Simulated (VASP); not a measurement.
# Be (Im-3m) in VASP: further runs

Runs on Be. Level: PBE. Tasks: relaxation of cell and atoms.

Everything below comes from runs of VASP 6.6.1. Logs are shortened: lines on timing, memory, paths and dates and some standing lists are left out, and cuts for length are marked.

## 1. The cell of the first run

Symmetry: Im-3m, No. 229, cubic system. The conventional cell has a = 2.440 Å, b = 2.440 Å, c = 2.440 Å, α = 90.00°, β = 90.00°, γ = 90.00°. Be (site symmetry m-3m) has 14 Be at 2.11 to 2.44 Å within 2.8 Å.

This isn't the form of Be at room conditions, which is hcp.

## 2. Relaxation of cell and atoms, PBE, target pressure 11 GPa, at which the enthalpy is minimised

File INCAR:

```
SYSTEM = Be
ALGO = Normal
EDIFF = 1E-6
EDIFFG = -0.005
ENCUT = 600
GGA = PE
IBRION = 2
ISIF = 3
ISMEAR = -1
LASPH = .True.
LCHARG = .False.
LREAL = .False.
LWAVE = .False.
NELM = 80
NSW = 60
PREC = Accurate
PSTRESS = 110.0
SIGMA = 0.08
```

File KPOINTS:

```
k-points
0
Gamma
  22 22 22
  0 0 0
```

File POSCAR:

```
Be
1.0
   -1.2202275515      1.2202275515      1.2202275515
    1.2202275515     -1.2202275515      1.2202275515
    1.2202275515      1.2202275515     -1.2202275515
Be
1
Direct
    0.0000000000      0.0000000000      0.0000000000
```

Potentials or basis: VASP PAW PBE potentials, release 64 (Be).

On the command line:

```
$ cat potpaw_PBE.64/Be/POTCAR > POTCAR
$ mpirun -np 1 vasp_std > vasp.out
```

OUTCAR:

```text
SYSTEM = Be
   EDIFF = 1E-6
   EDIFFG = -0.005
   ENCUT = 600
   GGA = PE
   IBRION = 2
   ISIF = 3
   ISMEAR = -1
   LASPH = .True.
   LREAL = .False.
   NELM = 80
   NSW = 60
   PREC = Accurate
   PSTRESS = 110.0

 ion  position               nearest neighbor table
   1  0.000  0.000  0.000-

  LATTYP: Found a body centered cubic cell.
 ALAT       =     2.4404551030

  Lattice vectors:

 A1 = (  -1.2202275515,   1.2202275515,   1.2202275515)
 A2 = (   1.2202275515,  -1.2202275515,   1.2202275515)
 A3 = (   1.2202275515,   1.2202275515,  -1.2202275515)

Analysis of symmetry for initial positions (statically):
=====================================================================
 Subroutine PRICEL returns:
 Original cell was already a primitive cell.

 Routine SETGRP: Setting up the symmetry group for a
 body centered cubic supercell.

 Subroutine GETGRP returns: Found 48 space group operations
 (whereof 48 operations were pure point group operations)
 out of a pool of 48 trial point group operations.

The static configuration has the point symmetry O_h .

Analysis of symmetry for dynamics (positions and initial velocities):
=====================================================================
 Subroutine PRICEL returns:
 Original cell was already a primitive cell.

 Routine SETGRP: Setting up the symmetry group for a
 body centered cubic supercell.

 Subroutine GETGRP returns: Found 48 space group operations
 (whereof 48 operations were pure point group operations)
 out of a pool of 48 trial point group operations.

The dynamic configuration has the point symmetry O_h .

 Subroutine INISYM returns: Found 48 space group operations
 (whereof 48 operations are pure point group operations),
 and found     1 'primitive' translations

----------------------------------------------------------------------------------------

                                     Primitive cell

  volume of cell :       7.2675

  direct lattice vectors                    reciprocal lattice vectors
    -1.220227552  1.220227552  1.220227552     0.000000000  0.409759638  0.409759638
     1.220227552 -1.220227552  1.220227552     0.409759638  0.000000000  0.409759638
     1.220227552  1.220227552 -1.220227552     0.409759638  0.409759638  0.000000000

  length of vectors
     2.113496116  2.113496116  2.113496116     0.579487638  0.579487638  0.579487638

  position of ions in fractional coordinates (direct lattice)
     0.000000000  0.000000000  0.000000000

  ion indices of the primitive-cell ions
   primitive index   ion index
                 1           1

----------------------------------------------------------------------------------------

 KPOINTS: k-points

Automatic generation of k-mesh.
 Grid dimensions read from file:
 generate k-points for:   22   22   22

 Generating k-lattice:

  Cartesian coordinates                     Fractional coordinates (reciprocal lattice)
     0.000000000  0.018625438  0.018625438     0.045454545  0.000000000  0.000000000
     0.018625438  0.000000000  0.018625438     0.000000000  0.045454545  0.000000000
     0.018625438  0.018625438  0.000000000     0.000000000  0.000000000  0.045454545

  Length of vectors
     0.026340347  0.026340347  0.026340347

  Shift w.r.t. Gamma in fractional coordinates (k-lattice)
     0.000000000  0.000000000  0.000000000

 Subroutine IBZKPT returns following result:
 ===========================================

 Found    328 irreducible k-points:

 Following reciprocal coordinates:
            Coordinates               Weight
  0.000000  0.000000  0.000000      1.000000
  0.045455  0.000000  0.000000     12.000000
  0.090909  0.000000  0.000000     12.000000
  0.136364  0.000000  0.000000     12.000000
  0.181818  0.000000  0.000000     12.000000
  0.227273  0.000000  0.000000     12.000000
[... 16 lines left out ...]
  0.090909  0.090909  0.000000     24.000000
  0.136364  0.090909  0.000000     48.000000
 [... further k-points ...]
   k-points           NKPTS =    328   k-points in BZ     NKDIM =    328   number of bands    NBANDS=      5
   number of dos      NEDOS =    301   number of ions     NIONS =      1
   total plane-waves  NPLWV =   5832
   dimension x,y,z NGX =    18 NGY =   18 NGZ =   18
   dimension x,y,z NGXF=    36 NGYF=   36 NGZF=   36
   ions per type =               1
   NGX,Y,Z   is equivalent  to a cutoff of  14.16, 14.16, 14.16 a.u.
   NGXF,Y,Z  is equivalent  to a cutoff of  28.32, 28.32, 28.32 a.u.
 SYSTEM =  Be
   PREC   = accura    normal or accurate (medium, high low for compatibility)
   ISTART =      0    job   : 0-new  1-cont  2-samecut
   ICHARG =      2    charge: 1-file 2-atom 10-const
   ISPIN  =      1    spin polarized calculation?
   LNONCOLLINEAR =      F non collinear calculations
   LSORBIT =      F    spin-orbit coupling
   LASPH  =      T    aspherical Exc in radial PAW
   ENCUT  =  600.0 eV  44.10 Ry    6.64 a.u.   4.22  4.22  4.22*2*pi/ulx,y,z
   NELM   =     80;   NELMIN=  2; NELMDL= -5     # of ELM steps
   EDIFF  = 0.1E-05   stopping-criterion for ELM
   LREAL  =      F    real-space projection
   EDIFFG = -.5E-02   stopping-criterion for IOM
   NSW    =     60    number of steps for IOM
   IBRION =      2    ionic relax: 0-MD 1-quasi-New 2-CG
   NFREE  =      1    steps in history (QN), initial steepest desc. (CG)
   ISIF   =      3    stress and relaxation
   ISYM   =      2    0-nonsym 1-usesym 2-fastsym
   POTIM  = 0.5000    time-step for ionic-motion
   TEBEG  =    0.0;   TEEND  =   0.0 temperature during run
   PSTRESS=  110.0 pullay stress
   NELECT =       2.0000    total number of electrons
   NUPDOWN=      -1.0000    fix difference up-down
   EMIN   =  10.00;   EMAX   =-10.00  energy-range for DOS
   EFERMI =   0.00;   METHOD = LEGACY
   ISMEAR =    -1;   SIGMA  =   0.08  broadening in eV -4-tet -1-fermi 0-gaus
   EFERMI_NEDOS =   21; number of points for ismear=-14 and -15
   IALGO  =     38    algorithm
   IMIX   =      4    mixing-type and parameters
     AMIX     =   0.40;   BMIX     =  1.00
     AMIX_MAG =   1.60;   BMIX_MAG =  1.00
  volume/ion in A,a.u.               =       7.27        49.04
  Fermi-wavevector in a.u.,A,eV,Ry     =   1.064855  2.012285 15.427880  1.133917
  Thomas-Fermi vector in A             =   2.200388
   LORBIT       =      0    0 simple, 1 ext, 2 COOP (PROOUT), +10 PAW based schemes
   GGA     = PE    functional components
   LHFCALC =     F    Hartree Fock is set to
   AEXX    =    0.0000 exact exchange contribution
   IVDW    =     0    specifies the selected vdW correction
   LEPSILON=     F    determine dielectric tensor
   LRPA    =     F    only Hartree local field effects (RPA)
 conjugate gradient relaxation of ions
 non-spin polarized calculation
  energy-cutoff  :      600.00
  volume of cell :        7.27
 maximum number of plane-waves:       250
 NGX is ok and might be reduce to    18

--------------------------------------- Ionic step        1  -------------------------------------------

 number of electron       2.0000000 magnetization

 Free energy of the ion-electron system (eV)
  ---------------------------------------------------
  ext. energy  EPLUGINS =         0.00000000
  ---------------------------------------------------
  free energy    TOTEN  =        -3.64914326 eV

  energy without entropy =       -3.64608000  energy(sigma->0) =       -3.64761163

------------------------ aborting loop because EDIFF is reached ----------------------------------------

  FORCE on cell =-STRESS in cart. coord.  units (eV):
  Direction    XX          YY          ZZ          XY          YZ          ZX
  --------------------------------------------------------------------------------------
  -------------------------------------------------------------------------------------
  Total        0.4741983      0.4741983      0.4741983      0.0000000     -0.0000000      0.0000000
  in kB      104.5413488    104.5413488    104.5413488      0.0000000     -0.0000000      0.0000000
  external PRESSURE =      -5.4586512 kB  Pullay stress =     110.0000000 kB

 VOLUME and BASIS-vectors are now :
 -----------------------------------------------------------------------------
  energy-cutoff  :      600.00
  volume of cell :        7.27
      direct lattice vectors                 reciprocal lattice vectors
    -1.220227552  1.220227552  1.220227552     0.000000000  0.409759638  0.409759638
     1.220227552 -1.220227552  1.220227552     0.409759638  0.000000000  0.409759638
     1.220227552  1.220227552 -1.220227552     0.409759638  0.409759638  0.000000000

 POSITION                                       TOTAL-FORCE (eV/Angst)
 -----------------------------------------------------------------------------------
      0.00000      0.00000      0.00000         0.000000      0.000000      0.000000
 -----------------------------------------------------------------------------------
    total drift:                               -0.000000     -0.000000     -0.000000

  FREE ENERGIE OF THE ION-ELECTRON SYSTEM (eV)
  ---------------------------------------------------
  free  energy   TOTEN  =        -3.6491432598 eV

  energy  without entropy=       -3.6460800042  energy(sigma->0) =       -3.64761163

  enthalpy is  TOTEN    =        -3.1501845889 eV   P V=        0.4989586709

--------------------------------------- Ionic step        2  -------------------------------------------

 number of electron       2.0000000 magnetization

 Free energy of the ion-electron system (eV)
  ---------------------------------------------------
  ext. energy  EPLUGINS =         0.00000000
  ---------------------------------------------------
  free energy    TOTEN  =        -3.64740104 eV

  energy without entropy =       -3.64434679  energy(sigma->0) =       -3.64587391

 E-fermi :   8.6356     XC(G=0): -10.9042

 val. band max:        8.6052219704   @ k =   0.2727   0.2727   0.1364
 cond. band min:       8.6713534951   @ k =  -0.4091  -0.4545   0.2727
 fundamental gap:      0.0661315247
 Fermi energy:         8.6356255929

 k-point     1 :       0.0000    0.0000    0.0000
  band No.  band energies     occupation
      1      -4.0720      2.00000
      2      29.3752      0.00000
      3      29.3752      0.00000
      4      29.3752      0.00000
      5      41.0565      0.00000

 k-point     2 :       0.0455    0.0000    0.0000
  band No.  band energies     occupation
      1      -3.9973      2.00000
      2      28.9906      0.00000
      3      29.0488      0.00000
      4      29.2808      0.00000
      5      39.9606      0.00000

 k-point     3 :       0.0909    0.0000    0.0000
  band No.  band energies     occupation
      1      -3.7732      2.00000
      2      27.8037      0.00000
      3      28.2164      0.00000
      4      29.0030      0.00000
      5      37.9415      0.00000

 k-point     4 :       0.1364    0.0000    0.0000
  band No.  band energies     occupation
      1      -3.3995      2.00000
      2      25.8631      0.00000
      3      27.1430      0.00000
      4      28.5633      0.00000
      5      36.5650      0.00000
[... 137 lines left out ...]
 k-point    22 :       0.4545    0.0455    0.0000
  band No.  band energies     occupation
      1       3.0703      2.00000
      2       9.4668      0.00006
      3      21.5410      0.00000
      4      24.4556      0.00000
      5      31.0696      0.00000

 k-point    23 :       0.0909    0.0909    0.0000
  band No.  band energies     occupation
      1      -3.1749      2.00000
      2      25.7415      0.00000
      3      25.7832      0.00000
      4      27.7910      0.00000
      5      36.1148      0.00000

 k-point    24 :       0.1364    0.0909    0.0000
  band No.  band energies     occupation
      1      -2.6509      2.00000
      2      23.4415      0.00000
      3      24.6679      0.00000
      4      27.0028      0.00000
      5      35.6416      0.00000

 [... further k-points ...]

------------------------ aborting loop because EDIFF is reached ----------------------------------------

  FORCE on cell =-STRESS in cart. coord.  units (eV):
  Direction    XX          YY          ZZ          XY          YZ          ZX
  --------------------------------------------------------------------------------------
  -------------------------------------------------------------------------------------
  Total        0.4983978      0.4983978      0.4983978      0.0000000      0.0000000     -0.0000000
  in kB      110.2710394    110.2710394    110.2710394      0.0000000      0.0000000     -0.0000000
  external PRESSURE =       0.2710394 kB  Pullay stress =     110.0000000 kB

 VOLUME and BASIS-vectors are now :
 -----------------------------------------------------------------------------
  energy-cutoff  :      600.00
  volume of cell :        7.24
      direct lattice vectors                 reciprocal lattice vectors
    -1.218769982  1.218769982  1.218769982     0.000000000  0.410249684  0.410249684
     1.218769982 -1.218769982  1.218769982     0.410249684  0.000000000  0.410249684
     1.218769982  1.218769982 -1.218769982     0.410249684  0.410249684  0.000000000

 POSITION                                       TOTAL-FORCE (eV/Angst)
 -----------------------------------------------------------------------------------
      0.00000      0.00000      0.00000         0.000000      0.000000      0.000000
 -----------------------------------------------------------------------------------
    total drift:                                0.000000     -0.000000      0.000000

  FREE ENERGIE OF THE ION-ELECTRON SYSTEM (eV)
  ---------------------------------------------------
  free  energy   TOTEN  =        -3.6474010388 eV

  energy  without entropy=       -3.6443467890  energy(sigma->0) =       -3.64587391

  enthalpy is  TOTEN    =        -3.1502282608 eV   P V=        0.4971727781

 reached required accuracy - stopping structural energy minimisation
```

It took 17 s on 1 thread of Oxide Virtual Turin-like, shared host; peak memory 0.09 GiB.

Results:

```yaml
Free_energy: -3.6474 eV
Relaxed_volume: 7.24 Å³/atom
Relaxed_cell: a = 2.111 Å, b = 2.111 Å, c = 2.111 Å, α = 109.47°, β = 109.47°, γ = 109.47°
Space_group_after_relaxing_to_0.1_Å: Im-3m (No. 229)
Energy_change_on_relaxing_the_run_minimises_the_enthalpy: +1.7 meV/atom
Ionic_steps: 2
Pressure_after_relaxing: 11.0 GPa
Band_gap_on_the_k_mesh: zero (bands 1 and 2 overlap by 5.63 eV)
```

The path:
```
step  energy change (eV)  largest force (eV/Å)  pressure (GPa)  volume (Å³)
   1              0.0000                0.0000           10.45         7.27
   2              0.0017                0.0000           11.03         7.24
```

Final structure:
```
Be
1.0
    -1.21877    1.21877    1.21877
     1.21877   -1.21877    1.21877
     1.21877    1.21877   -1.21877
Be
1
Cartesian
  0.0000 0.0000 0.0000
```

Levels at points of the mesh, in eV from the Fermi level:
```tsv
k point	band 1	band 2	band 3	band 4	band 5
(0.00, 0.00, 0.00)	-12.71	20.74	20.74	20.74	32.42
(0.50, 0.00, 0.00)	-5.53	0.66	13.12	16.47	21.47
(0.50, 0.50, 0.50)	4.27	4.27	4.27	10.25	10.25
```

Caveat: the cell is relaxed towards a set pressure, so the run minimises the enthalpy, not the energy.

## 3. Relaxation of cell and atoms, PBE, target pressure 11 GPa, at which the enthalpy is minimised

This run uses another cell than the first one, of 7.23 Å³/atom.

File INCAR:

```
SYSTEM = Be
PREC = Accurate
ENCUT = 600
EDIFF = 1E-6
ISMEAR = -1
SIGMA = 0.08
LREAL = .FALSE.
LASPH = .TRUE.
NELM = 100
ALGO = Normal
ISIF = 3
LWAVE = .FALSE.
LCHARG = .FALSE.
GGA = PE
IBRION = 2
NSW = 32
EDIFFG = -0.005
PSTRESS = 110.0
```

File KPOINTS:

```
regular mesh
0
G
  22 22 22
  0 0 0
```

File POSCAR:

```
Be
1.0
   -1.2182898851      1.2182898851      1.2182898851
    1.2182898851     -1.2182898851      1.2182898851
    1.2182898851      1.2182898851     -1.2182898851
Be
1
Direct
    0.0000000000      0.0000000000      0.0000000000
```

Potentials or basis: VASP PAW PBE potentials, release 64 (Be).

On the command line:

```
$ cat potpaw_PBE.64/Be/POTCAR > POTCAR
$ mpirun -np 1 vasp_std > vasp.out
```

Run time: 17 s. Hardware: 1 thread of Oxide Virtual Turin-like, shared host; peak memory 0.09 GiB.

It converged, with:

```yaml
Free_energy: -3.6475 eV
Relaxed_volume: 7.24 Å³/atom
Relaxed_cell: a = 2.111 Å, b = 2.111 Å, c = 2.111 Å, α = 109.47°, β = 109.47°, γ = 109.47°
Space_group_after_relaxing_to_0.1_Å: Im-3m (No. 229)
Energy_change_on_relaxing_the_run_minimises_the_enthalpy: -0.7 meV/atom
Ionic_steps: 2
Pressure_after_relaxing: 11.0 GPa
Band_gap_on_the_k_mesh: zero (bands 1 and 2 overlap by 5.62 eV)
```

Step by step:
| step | energy change (eV) | largest force (eV/Å) | pressure (GPa) | volume (Å³) |
| --- | --- | --- | --- | --- |
| 1 | 0.0000 | 0.0000 | 11.21 | 7.23 |
| 2 | -0.0007 | 0.0000 | 10.99 | 7.24 |

Final structure:
```xyz
1
Lattice="-1.2189 1.2189 1.2189 1.2189 -1.2189 1.2189 1.2189 1.2189 -1.2189" Properties=species:S:1:pos:R:3 pbc="T T T"
Be    0.0000    0.0000    0.0000
```

Levels at points of the mesh, in eV from the Fermi level:
```tsv
k point	band 1	band 2	band 3	band 4
(0.00, 0.00, 0.00)	-12.71	20.74	20.74	20.74
(0.50, 0.00, 0.00)	-5.52	0.66	13.12	16.47
(0.50, 0.50, 0.50)	4.26	4.26	4.26	10.25
```

Caveat: the cell is relaxed towards a set pressure, so the run minimises the enthalpy, not the energy.

The gap in the log of VASP goes by the Fermi energy; the results here count the filled bands.